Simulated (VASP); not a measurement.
Input of a VASP 6.6.1 run:

The input INCAR:

```
ALGO     = Normal         # electronic algorithm
EDIFF    = 1E-7           # SCF threshold, eV
ENCUT    = 520            # plane-wave cutoff, eV
GGA      = PE             # functional
ISIF     = 2              # what is computed and relaxed
ISMEAR   = 0              # smearing method
LASPH    = True           # aspherical terms in the spheres
LCHARG   = False          # write CHGCAR
LREAL    = False          # projectors in reciprocal space
LWAVE    = False          # write WAVECAR
NBANDS   = 42             # bands
NELM     = 100            # most SCF steps
PREC     = Accurate       # precision mode
SIGMA    = 0.1            # smearing width, eV
```

The input KPOINTS:

```
k-points
0
Gamma
  6 6 6
```

Contents of POSCAR:

```
Tl2F
1.0
    6.6889866429      0.0000000000      0.0000000000
    0.0000000000      6.6889866429      0.0000000000
    0.0000000000      0.0000000000      5.9146639377
Tl F
4 2
Direct
    0.2610809445      0.2610809445      0.0000000000
    0.2610809445      0.7389190555      0.0000000000
    0.7389190555      0.2610809445      0.0000000000
    0.7389190555      0.7389190555      0.0000000000
    0.5000000000      0.5000000000      0.2232074675
    0.5000000000      0.5000000000      0.7767925325
```

Potentials or basis: VASP PAW PBE potentials, release 64 (Tl_d, F).

Launch:

```console
$ cat potpaw_PBE.64/Tl_d/POTCAR potpaw_PBE.64/F/POTCAR > POTCAR
$ mpirun -np 1 vasp_std > vasp.out
```

(1) What does it give for the largest force?

(2) Predict the band gap on the k mesh.

Results:

(1) 0.009 eV/Å.

(2) zero (bands 33 and 34 overlap by 2.45 eV).

Caveat: spin-orbit coupling is left out, which moves the levels of the heavy elements.

The PBE single point behind this (6 atoms in its input) needed 4.5 min of wall time on one MPI rank of Intel Xeon 6975P-C (Granite Rapids). The host was shared with other jobs, which can slow a run.
